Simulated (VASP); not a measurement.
# Ru (P6_3/mmc) in VASP: single point with PBE

Aim: the single point of Ru with PBE.

Everything below comes from runs of VASP 6.6.1. Logs are shortened: lines on timing, memory, paths and dates and some standing lists are left out, and cuts for length are marked.

## Step 1: The cell of the first run

It takes space group P6_3/mmc (No. 194, hexagonal). Conventional cell: a = 2.256 Å, b = 2.256 Å, c = 3.623 Å, α = 90.00°, β = 90.00°, γ = 120.00°. Within 3.0 Å of Ru (site symmetry -6m2) lie 12 Ru at 2.23 to 2.26 Å.

## Step 2: Single point, PBE (7.99 Å³/atom)

INCAR reads:

```
SYSTEM = Ru
PREC = Accurate
ENCUT = 500
EDIFF = 1E-6
ISMEAR = -1
SIGMA = 0.08
LREAL = .FALSE.
LASPH = .TRUE.
NELM = 120
ALGO = Normal
ISIF = 2
LWAVE = .FALSE.
LCHARG = .FALSE.
GGA = PE
NBANDS = 21
GGA_COMPAT = .FALSE.
```

KPOINTS reads:

```
Automatic mesh
0
G
  18 18 10
  0 0 0
```

POSCAR reads:

```
Ru
1.0
    2.2563783675      0.0000000000      0.0000000000
   -1.1281891838      1.9540809868      0.0000000000
    0.0000000000      0.0000000000      3.6228299001
Ru
2
Direct
    0.3333333333      0.6666666667      0.2500000000
    0.6666666667      0.3333333333      0.7500000000
```

Potentials or basis: VASP PAW PBE potentials, release 64 (Ru_pv).

The run is started by

```
cat potpaw_PBE.64/Ru_pv/POTCAR > POTCAR
mpirun -np 1 vasp_std > vasp.out
```

OUTCAR:

```text
SYSTEM = Ru
   PREC = Accurate
   ENCUT = 500
   EDIFF = 1E-6
   ISMEAR = -1
   LREAL = .FALSE.
   LASPH = .TRUE.
   NELM = 120
   ISIF = 2
   GGA = PE

 ion  position               nearest neighbor table
   1  0.333  0.667  0.250-   2 2.23   2 2.23   2 2.23   2 2.23   2 2.23   2 2.23   2 3.17   2 3.17
                             2 3.17   2 3.17   2 3.17   2 3.17
   2  0.667  0.333  0.750-   1 2.23   1 2.23   1 2.23   1 2.23   1 2.23   1 2.23   1 3.17   1 3.17
                             1 3.17   1 3.17   1 3.17   1 3.17

  LATTYP: Found a hexagonal cell.
 ALAT       =     2.2563783675
 C/A-ratio  =     1.6055950333

  Lattice vectors:

 A1 = (   2.2563783675,   0.0000000000,   0.0000000000)
 A2 = (  -1.1281891838,   1.9540809868,   0.0000000000)
 A3 = (   0.0000000000,   0.0000000000,   3.6228299001)

Analysis of symmetry for initial positions (statically):
=====================================================================
 Subroutine PRICEL returns:
 Original cell was already a primitive cell.

 Routine SETGRP: Setting up the symmetry group for a
 hexagonal supercell.

 Subroutine GETGRP returns: Found 24 space group operations
 (whereof 12 operations were pure point group operations)
 out of a pool of 24 trial point group operations.

The static configuration has the point symmetry D_3d.
 The point group associated with its full space group is D_6h.

Analysis of symmetry for dynamics (positions and initial velocities):
=====================================================================
 Subroutine PRICEL returns:
 Original cell was already a primitive cell.

 Routine SETGRP: Setting up the symmetry group for a
 hexagonal supercell.

 Subroutine GETGRP returns: Found 24 space group operations
 (whereof 12 operations were pure point group operations)
 out of a pool of 24 trial point group operations.

The dynamic configuration has the point symmetry D_3d.
 The point group associated with its full space group is D_6h.

 Subroutine INISYM returns: Found 24 space group operations
 (whereof 12 operations are pure point group operations),
 and found     1 'primitive' translations

----------------------------------------------------------------------------------------

                                     Primitive cell

  volume of cell :      15.9736

  direct lattice vectors                    reciprocal lattice vectors
     2.256378367  0.000000000  0.000000000     0.443188082  0.255874758  0.000000000
    -1.128189184  1.954080987  0.000000000     0.000000000  0.511749516  0.000000000
[... 83 lines left out ...]
   ENCUT  =  500.0 eV  36.75 Ry    6.06 a.u.   4.11  4.11  6.61*2*pi/ulx,y,z
   NELM   =    120;   NELMIN=  2; NELMDL= -5     # of ELM steps
   EDIFF  = 0.1E-05   stopping-criterion for ELM
   LREAL  =      F    real-space projection
   EDIFFG = 0.1E-04   stopping-criterion for IOM
   NSW    =      0    number of steps for IOM
   IBRION =     -1    ionic relax: 0-MD 1-quasi-New 2-CG
   NFREE  =      0    steps in history (QN), initial steepest desc. (CG)
   ISIF   =      2    stress and relaxation
   ISYM   =      2    0-nonsym 1-usesym 2-fastsym
   POTIM  = 0.5000    time-step for ionic-motion
   TEBEG  =    0.0;   TEEND  =   0.0 temperature during run
   PSTRESS=    0.0 pullay stress
   NELECT =      28.0000    total number of electrons
   NUPDOWN=      -1.0000    fix difference up-down
   EMIN   =  10.00;   EMAX   =-10.00  energy-range for DOS
   EFERMI =   0.00;   METHOD = LEGACY
   ISMEAR =    -1;   SIGMA  =   0.08  broadening in eV -4-tet -1-fermi 0-gaus
   EFERMI_NEDOS =   21; number of points for ismear=-14 and -15
   IALGO  =     38    algorithm
   IMIX   =      4    mixing-type and parameters
     AMIX     =   0.40;   BMIX     =  1.00
     AMIX_MAG =   1.60;   BMIX_MAG =  1.00
  volume/ion in A,a.u.               =       7.99        53.90
  Fermi-wavevector in a.u.,A,eV,Ry     =   1.973907  3.730143 53.012503  3.896309
  Thomas-Fermi vector in A             =   2.995831
   LORBIT       =      0    0 simple, 1 ext, 2 COOP (PROOUT), +10 PAW based schemes
   GGA     = PE    functional components
   LHFCALC =     F    Hartree Fock is set to
   AEXX    =    0.0000 exact exchange contribution
   IVDW    =     0    specifies the selected vdW correction
   LEPSILON=     F    determine dielectric tensor
   LRPA    =     F    only Hartree local field effects (RPA)
 non-spin polarized calculation
  energy-cutoff  :      500.00
  volume of cell :       15.97
 maximum number of plane-waves:       424
   NGX =  9   NGY =  9   NGZ = 13

 number of electron      28.0000004 magnetization

 Free energy of the ion-electron system (eV)
  ---------------------------------------------------
  ext. energy  EPLUGINS =         0.00000000
  ---------------------------------------------------
  free energy    TOTEN  =        -5.32300161 eV

  energy without entropy =       -5.30840169  energy(sigma->0) =       -5.31570165

 E-fermi :  25.2891     XC(G=0): -17.6650

 val. band max:       25.2840932954   @ k =   0.1667   0.1111   0.0000
 cond. band min:      25.2899048703   @ k =   0.0556   0.0556   0.4000
 fundamental gap:      0.0058115750
 Fermi energy:        25.2891440158

 k-point     1 :       0.0000    0.0000    0.0000
  band No.  band energies     occupation
      1     -22.5283      2.00000
      2     -17.9101      2.00000
      3     -17.9101      2.00000
      4     -17.1892      2.00000
      5     -17.1892      2.00000
      6     -17.0649      2.00000
[... 565 lines left out ...]
     20      39.3084      0.00000
     21      40.0675      0.00000

 [... further k-points ...]

------------------------ aborting loop because EDIFF is reached ----------------------------------------

  FORCE on cell =-STRESS in cart. coord.  units (eV):
  Direction    XX          YY          ZZ          XY          YZ          ZX
  --------------------------------------------------------------------------------------
  -------------------------------------------------------------------------------------
  Total       59.7419524     59.7419524     59.8824402     -0.0000000      0.0000000      0.0000000
  in kB     5992.2174356   5992.2174355   6006.3085962     -0.0000002      0.0000000      0.0000000
  external PRESSURE =    5996.9144891 kB  Pullay stress =       0.0000000 kB

 VOLUME and BASIS-vectors are now :
 -----------------------------------------------------------------------------
  energy-cutoff  :      500.00
  volume of cell :       15.97
      direct lattice vectors                 reciprocal lattice vectors
     2.256378367  0.000000000  0.000000000     0.443188082  0.255874758  0.000000000
    -1.128189184  1.954080987  0.000000000     0.000000000  0.511749516  0.000000000
     0.000000000  0.000000000  3.622829900     0.000000000  0.000000000  0.276027312

 POSITION                                       TOTAL-FORCE (eV/Angst)
 -----------------------------------------------------------------------------------
     -0.00000      1.30272      0.90571        -0.000000     -0.000000      0.000000
      1.12819      0.65136      2.71712         0.000000      0.000000      0.000000
 -----------------------------------------------------------------------------------
    total drift:                                0.000000     -0.000000      0.000000

  FREE ENERGIE OF THE ION-ELECTRON SYSTEM (eV)
  ---------------------------------------------------
  free  energy   TOTEN  =        -5.3230016133 eV

  energy  without entropy=       -5.3084016869  energy(sigma->0) =       -5.31570165
```

OSZICAR:

```text
N       E                     dE             d eps       ncg     rms          rms(c)
DAV:   1     0.297093806191E+03    0.29709E+03   -0.16699E+04  9428   0.157E+03
DAV:   2    -0.228917722295E+00   -0.29732E+03   -0.28741E+03  9574   0.471E+02
DAV:   3    -0.600213160717E+01   -0.57732E+01   -0.57445E+01 11449   0.735E+01
DAV:   4    -0.603106734691E+01   -0.28936E-01   -0.28902E-01  9632   0.541E+00
DAV:   5    -0.603120634349E+01   -0.13900E-03   -0.13899E-03 10189   0.370E-01    0.681E+01
DAV:   6    -0.552036047061E+01    0.51085E+00   -0.26208E-01  9799   0.539E+00    0.373E+01
DAV:   7    -0.532613734533E+01    0.19422E+00   -0.20376E-01  9994   0.431E+00    0.159E+00
DAV:   8    -0.532296905709E+01    0.31683E-02   -0.20200E-02 10269   0.170E+00    0.183E-01
DAV:   9    -0.532300620255E+01   -0.37145E-04   -0.13570E-04 10369   0.127E-01    0.386E-02
DAV:  10    -0.532300283939E+01    0.33632E-05   -0.15627E-05 10309   0.416E-02    0.207E-02
DAV:  11    -0.532300151776E+01    0.13216E-05   -0.74167E-07  5967   0.981E-03    0.541E-03
DAV:  12    -0.532300161327E+01   -0.95507E-07   -0.71740E-08  5082   0.306E-03
   1 F= -.53230016E+01 E0= -.53157017E+01  d E =-.145999E-01
```

stdout:

```text
POSCAR found type information on POSCAR Ru
 POSCAR found :  1 types and       2 ions
 scaLAPACK will be used
 LDA part: xc-table for (Slater+PW92), standard interpolation
 POSCAR, INCAR and KPOINTS ok, starting setup
 FFT: planning ... GRIDC
 FFT: planning ... GRID_SOFT
 FFT: planning ... GRID
 WAVECAR not read
 entering main loop
```

It took 44 s on 1 thread of Intel Xeon (Emerald Rapids), shared host; peak memory 0.17 GiB.

What came out:

- Free energy: -5.3230 eV
- Pressure: 599.7 GPa
- Band gap on the k mesh: zero (bands 14 and 15 overlap by 7.13 eV)

Stress tensor (GPa, compression positive):
```
599.22   0.00   0.00
  0.00 599.22   0.00
  0.00   0.00 600.63
```

Caveat: the cell stands under pressure; an empty level that is flat over the whole mesh can mark a ghost state of the potentials, or a narrow d or f band.
